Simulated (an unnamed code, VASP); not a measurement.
C: VASP beside the unnamed code

INCAR

```
  ALGO = Normal
  EDIFF = 1E-6
  ENCUT = 520
  GGA = PS
  ISIF = 2
  ISMEAR = 0
  LASPH = True
  LCHARG = True
  LELF = True
  LREAL = False
  LVHAR = True
  LWAVE = False
  NBANDS = 31
  NELM = 80
  PREC = Accurate
  SIGMA = 0.05
```

File KPOINTS:

```
k-points
0
Gamma
  12 12 12
```

POSCAR

```
C
1.0
    1.2910000000      0.7453591975      9.4909333333
   -1.2910000000      0.7453591975      9.4909333333
    0.0000000000     -1.4907183950      9.4909333333
C
10
Direct
    0.0248220069      0.0248220069      0.0248220069
    0.9751779931      0.9751779931      0.9751779931
    0.1086877374      0.1086877374      0.1086877374
    0.8913122626      0.8913122626      0.8913122626
    0.1583652898      0.1583652898      0.1583652898
    0.8416347102      0.8416347102      0.8416347102
    0.3748635523      0.3748635523      0.3748635523
    0.6251364477      0.6251364477      0.6251364477
    0.4253181912      0.4253181912      0.4253181912
    0.5746818088      0.5746818088      0.5746818088
```

Input for the unnamed code:

```yaml
crystal:
  lattice:
    - [1.291, 0.7453591975, 9.4909333333]
    - [-1.291, 0.7453591975, 9.4909333333]
    - [0.0, -1.490718395, 9.4909333333]
  atoms:
    - { symbol: C, position: [0.0248220069, 0.0248220069, 0.0248220069] }
    - { symbol: C, position: [0.9751779931, 0.9751779931, 0.9751779931] }
    - { symbol: C, position: [0.1086877374, 0.1086877374, 0.1086877374] }
    - { symbol: C, position: [0.8913122626, 0.8913122626, 0.8913122626] }
    - { symbol: C, position: [0.1583652898, 0.1583652898, 0.1583652898] }
    - { symbol: C, position: [0.8416347102, 0.8416347102, 0.8416347102] }
    - { symbol: C, position: [0.3748635523, 0.3748635523, 0.3748635523] }
    - { symbol: C, position: [0.6251364477, 0.6251364477, 0.6251364477] }
    - { symbol: C, position: [0.4253181912, 0.4253181912, 0.4253181912] }
    - { symbol: C, position: [0.5746818088, 0.5746818088, 0.5746818088] }
basis:
  ecutwfc: 520.0
kpoints:
  mp_grid: { grid: [12, 12, 12] }
hamiltonian:
  xc: pbesol
  pseudopotentials: { kind: paw, paw: { folder: soft_1 } }
scf:
  occupations: { method: gaussian, width: 0.05 }
output:
  forces: true
  stress: true
  eigenvalues: true
```

Alike in both runs: task single point; functional PBEsol; k mesh 12 × 12 × 12; occupations gaussian, width 0.05 eV; no spin polarisation.

|  | VASP | unnamed code |
| --- | --- | --- |
| version | VASP 6.6.1 | unnamed code |
| potentials or method | VASP PAW PBE potentials, release 64 (C) | scalar-relativistic, plane waves, PAW |
| plane-wave cutoff (eV) | 520 | 520 |
| valence electrons in the cell | 40 | 40 |

|  | VASP | unnamed code | unnamed code less VASP |
| --- | --- | --- | --- |
| gap on the k mesh at the Fermi level (eV) | 2.86 | 2.87 | +0.011 |
| least direct gap on the mesh (eV) | 3.96 | 3.96 | +0.006 |
| pressure (GPa) | 21.4 | 20.2 | -1.25 |
| traceless stress, the component that is largest in VASP (GPa) | 107.39 | 106.73 | -0.660 |
| rms of the force components (eV/Å) | 0.819 | 0.794 | -0.0242 |

VASP's potentials were made for PBE, not for PBEsol, and the unnamed code warns of the same on its side. Atom by atom the forces differ by 0.024 eV/Å (rms over components).

Run times:

|  | VASP | unnamed code |
| --- | --- | --- |
| wall time | not given | 14 s |
| run on | 1 core | 2 threads |
| processor | Intel Xeon Platinum 8488C (Sapphire Rapids) | Arm Neoverse V1 |
| launch command | `mpirun -np 1 vasp_std > vasp.out` | `dft run input.yaml --threads 2 --pin off --max-ram 4096MiB --backend cpu --events-out ev --progress --plain --runs-dir out` |

Each run was timed once on a shared host, so it is rough. A time includes anything else that the run computed. The unnamed code was a development build.
